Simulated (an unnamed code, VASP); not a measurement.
# One calculation of Y3Zr2F, two programs

```
CELL_PARAMETERS angstrom
3.42282 1.97617 3.65738
-3.42282 1.97617 3.65738
0.00000 -3.95233 3.65738
ATOMIC_POSITIONS crystal
Y 0.00000 0.50000 0.00000
Y 0.50000 0.00000 0.00000
Y 0.00000 0.00000 0.50000
Zr 0.61302 0.61302 0.61302
Zr 0.38698 0.38698 0.38698
F 0.00000 0.00000 0.00000
```

Change from the starting cell: species swapped into the Zr2Al3Cr type (R-3m, No. 166).

Alike in both runs: task relaxation of cell and atoms; functional PBE; k mesh 6 × 6 × 6; occupations gaussian, width 0.1 eV; no spin polarisation.

|  | VASP | unnamed code |
| --- | --- | --- |
| version | VASP 6.6.1 | unnamed code |
| potentials or method | VASP PAW PBE potentials, release 64 (Y_sv, Zr_sv, F) | scalar-relativistic, plane waves, PAW |
| plane-wave cutoff (eV) | 600 | 420 |
| valence electrons in the cell | 64 | 64 |

```tsv
	VASP	unnamed code	unnamed code less VASP
gap on the k mesh at the Fermi level, each at its own relaxed structure (eV)	none	none	-
relaxed volume (Å³/atom)	24.73	24.76	+0.034
relaxed length of the cell vector where the two differ most in proportion (Å)	5.385	5.386	+0.0017
```

A gap of «none» marks a metal or a gap that the smearing closes.

How long it took:

- unnamed code: 110 s of wall time on 1 thread of an Intel Xeon at 2.5 GHz (Skylake/Cascade Lake), started by `dft run input.yaml --threads 1 --pin off --max-ram 2560MiB --backend cpu --events-out ev --progress --plain --runs-dir out`.

Each time is that of a single run on a host shared with other jobs, which can slow it. The unnamed code's time covers its whole relaxation, of 4 steps. The unnamed code was a development build.
